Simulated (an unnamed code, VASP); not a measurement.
**AlO2: VASP beside the unnamed code**

```
Al O
1.0
     4.07959    0.00000    0.00000
     0.00000    4.07959    0.00000
     0.00000    0.00000    4.07959
Al O
2 4
Cartesian
  0.0000 0.0000 0.0000
  2.0398 2.0398 2.0398
  1.0199 1.0199 1.0199
  1.0199 3.0597 3.0597
  3.0597 3.0597 1.0199
  3.0597 1.0199 3.0597
```

Alike in both runs: task relaxation of cell and atoms; functional PBE; k mesh 10 × 10 × 10; occupations gaussian, width 0.1 eV; collinear spin.

|  | VASP | unnamed code |
| --- | --- | --- |
| version | VASP 6.6.1 | unnamed code |
| potentials or method | VASP PAW PBE potentials, release 64 (Al, O) | scalar-relativistic, plane waves, PAW |
| plane-wave cutoff (eV) | 600 | 420 |
| valence electrons in the cell | 30 | 30 |

|  | VASP | unnamed code | unnamed code less VASP |
| --- | --- | --- | --- |
| gap on the k mesh at the Fermi level, each at its own relaxed structure (eV) | none | none | - |
| net moment per atom (μB) | 0.33 | 0.33 | 0.000 |
| relaxed volume (Å³/atom) | 11.32 | 11.34 | +0.019 |
| relaxed length of the cell vector where the two differ most in proportion (Å) | 4.080 | 4.082 | +0.0023 |

A gap of «none» marks a metal or a gap that the smearing closes.

Noted on VASP's run: the relaxation stopped at its first step, so nothing moved.

Cost of the runs:

|  | VASP | unnamed code |
| --- | --- | --- |
| wall time | not given | 21 s |
| run on | 1 core | 1 thread |
| processor | Intel Xeon 6975P-C (Granite Rapids) | Intel Xeon 6975P-C (Granite Rapids) |
| launch command | `mpirun -np 1 vasp_std > vasp.out` | `dft run input.yaml --threads 1 --pin off --max-ram 2560MiB --backend cpu --events-out ev --progress --plain --runs-dir out` |

Each run was timed once on a shared host, so it is rough. The unnamed code's time covers its whole relaxation, of 4 steps. The unnamed code was a development build. These times show the scale of the cost.
